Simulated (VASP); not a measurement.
Input of a VASP 6.6.1 run:

INCAR

```
SYSTEM = PbSe2
  ALGO = Normal
  EDIFF = 1E-6
  ENCUT = 520
  GGA = PS
  ISIF = 2
  ISMEAR = -1
  LASPH = .TRUE.
  LCHARG = .FALSE.
  LREAL = .FALSE.
  LWAVE = .FALSE.
  NBANDS = 35
  NELM = 100
  PREC = Accurate
  SIGMA = 0.05
```

KPOINTS

```
k-points
0
G
  4 4 4
  0 0 0
```

POSCAR

```
PbSe2
1.0
    7.1069513063     -0.0072657302     -1.0832345694
    0.0051667344      5.5311129992     -0.0038039257
   -0.6971525602      0.0036258362      4.3428851272
Pb Se
2 4
Direct
    0.0342722910     -0.1435565930      0.1459006281
    0.4642375503      0.3564798438      0.3603188979
    0.1046162935      0.4753462950     -0.3191148270
    0.3939037404      0.9754055436      0.8253409395
    0.8630636647      0.1647707212      0.5603988089
    0.6354474766      0.6647977632     -0.0541756172
```

Potentials or basis: VASP PAW PBE potentials, release 64 (Pb_d, Se).

Run with:

```console
$ cat potpaw_PBE.64/Pb_d/POTCAR potpaw_PBE.64/Se/POTCAR > POTCAR
$ mpirun -np 1 vasp_std > vasp.out
```

What does it give for the largest force?

0.031 eV/Å.

Predict the pressure.

0.1 GPa.

Forces in eV/Å, atoms in the order of the input:
```
Pb   0.002  0.001  0.000
Pb  -0.002  0.001  0.000
Se   0.022  0.021  0.003
Se  -0.022  0.020 -0.003
Se  -0.022 -0.021 -0.004
Se   0.022 -0.021  0.004
```

Caveat: the PAW data sets were made with another functional, which shifts forces and pressure a little.

Time and hardware: the PBEsol single point behind this (6 atoms in its input) needed 1.9 min (wall time) on one MPI rank of Intel Xeon 6975P-C (Granite Rapids). The host was shared, so the time is rough.
